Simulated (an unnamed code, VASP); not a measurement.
## Pd: VASP beside the unnamed code

```
Pd
1.0
     2.51410    0.00000    0.00000
     0.00000    2.51410    0.00000
     0.00000    0.00000    2.51410
Pd
1
Direct
  0.00000 0.00000 0.00000
```

Alike in both runs: task relaxation of cell and atoms; functional RPBE; k mesh 12 × 12 × 12; occupations fermi-dirac, width 0.05 eV; collinear spin.

```csv
,VASP,unnamed code
version,VASP 6.6.1,unnamed code
potentials or method,"VASP PAW PBE potentials, release 64 (Pd), cutoff 600 eV","plane waves (420 eV) with PAW, scalar-relativistic"
valence electrons in the cell,10,18
```

```csv
,VASP,unnamed code,unnamed code less VASP
net moment per atom (μB),0.00,0.00,0.000
relaxed volume (Å³/atom),18.42,18.47,+0.049
relaxed cell length with the largest relative difference (Å),2.641,2.643,+0.0023
```

VASP's potentials were made for PBE, not for RPBE. VASP's potentials hold 10 valence electrons a cell and the unnamed code's 18, so a difference there can come from the potentials and not from the codes. The unnamed code's warnings: seeded moment not kept.

Noted on VASP's run: the volume moved by over 15 %.

Cost of the runs:

- unnamed code: 7.7 s of wall time on 2 threads of an Intel Xeon 6975P-C (Granite Rapids), started by `dft run input.yaml --threads 2 --pin off --max-ram 5120MiB --backend cpu --events-out ev --progress --plain --runs-dir out`.

Each run was timed once on a host shared with other jobs, which can slow it. The unnamed code's time covers its whole relaxation, of 5 steps. The unnamed code was a development build. These times show the scale of the cost.
